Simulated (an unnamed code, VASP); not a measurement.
Two plane-wave programs on Ru

```
CELL_PARAMETERS angstrom
2.70580 0.00000 0.00000
-1.35290 2.34329 0.00000
0.00000 0.00000 4.28190
ATOMIC_POSITIONS crystal
Ru 0.31200 0.62399 0.25000
Ru 0.66667 0.33333 0.75000
```

Alike in both runs: task single point; functional PBEsol; k mesh 24 × 24 × 12; occupations gaussian, width 0.15 eV; no spin polarisation.

```csv
,VASP,unnamed code
version,VASP 6.6.1,unnamed code
potentials or method,"VASP PAW PBE potentials, release 64 (Ru_pv)","scalar-relativistic, plane waves, PAW"
plane-wave cutoff (eV),520,420
valence electrons in the cell,28,32
```

VASP gave:

```
gap on the k mesh at the Fermi level (eV)                     : none
pressure (GPa)                                                : -5.8
traceless stress, the component that is largest in VASP (GPa) : 1.78
rms of the force components (eV/Å)                            : 0.419
```

**Question.** Estimate the unnamed code's values.

**Answer.** gap on the k mesh at the Fermi level (eV): none; pressure (GPa): -5.8; traceless stress, the component that is largest in VASP (GPa): 1.78; rms of the force components (eV/Å): 0.420.

VASP's potentials were made for PBE, not for PBEsol. Atom by atom the forces differ by 0.000 eV/Å (rms over components). A gap of «none» marks a metal or a gap that the smearing closes. VASP's potentials hold 28 valence electrons a cell and the unnamed code's 32, so a difference there can come from the potentials and not from the codes.

Run times:

- unnamed code: 16 s of wall time on 1 thread of an Intel Xeon Platinum 8488C (Sapphire Rapids), started by `dft run input.yaml --threads 1 --pin off --max-ram 2560MiB --backend cpu --events-out ev --progress --plain --runs-dir out`.

Each time is that of a single run on a shared host, so it is rough. A time includes anything else that the run computed. The unnamed code was a development build.
